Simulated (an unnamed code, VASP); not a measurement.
## One calculation of BiSCl, two programs

```
Bi S Cl
1.0
     4.03776    0.00000    0.00000
    -2.01888    3.49680    0.00000
     0.00000    0.00000   29.82202
Bi S Cl
1 1 1
Direct
  0.00000 0.00000 0.30562
  0.33333 0.66667 0.35303
  0.66667 0.33333 0.24672
```

Alike in both runs: task single point; functional PBEsol; k mesh 4 × 4 × 1; no spin polarisation.

```csv
,VASP,unnamed code
version,VASP 6.6.1,unnamed code
potentials or method,"VASP PAW PBE potentials, release 64 (Bi_d, S, Cl)",plane waves
plane-wave cutoff (eV),400,420
occupations,"gaussian, width 0.01 eV",fixed
valence electrons in the cell,28,28
```

|  | VASP | unnamed code | unnamed code less VASP |
| --- | --- | --- | --- |
| gap on the k mesh at the Fermi level (eV) | 1.89 | 1.88 | -0.003 |
| rms of the force components (eV/Å) | 0.051 | 0.054 | +0.0027 |

VASP's potentials were made for PBE, not for PBEsol. Atom by atom the forces differ by 0.004 eV/Å (rms over components).

The k mesh is coarse, so the values compare programs but aren't converged. Neither program's run includes spin-orbit coupling.

Time and hardware:

|  | VASP | unnamed code |
| --- | --- | --- |
| wall time | not given | 3.1 s |
| run on | 1 core | 4 threads |
| processor | Intel Xeon 8259CL | Arm Neoverse N1 |
| launch command | `mpirun -np 1 vasp_std > vasp.out` | `dft run input.yaml --threads 4 --pin off --max-ram 4608MiB --backend cpu --events-out ev --progress --plain --runs-dir out` |

Each time is that of a single run on a shared host, so it is rough. A run may also have computed things that aren't shown. The unnamed code was a development build.
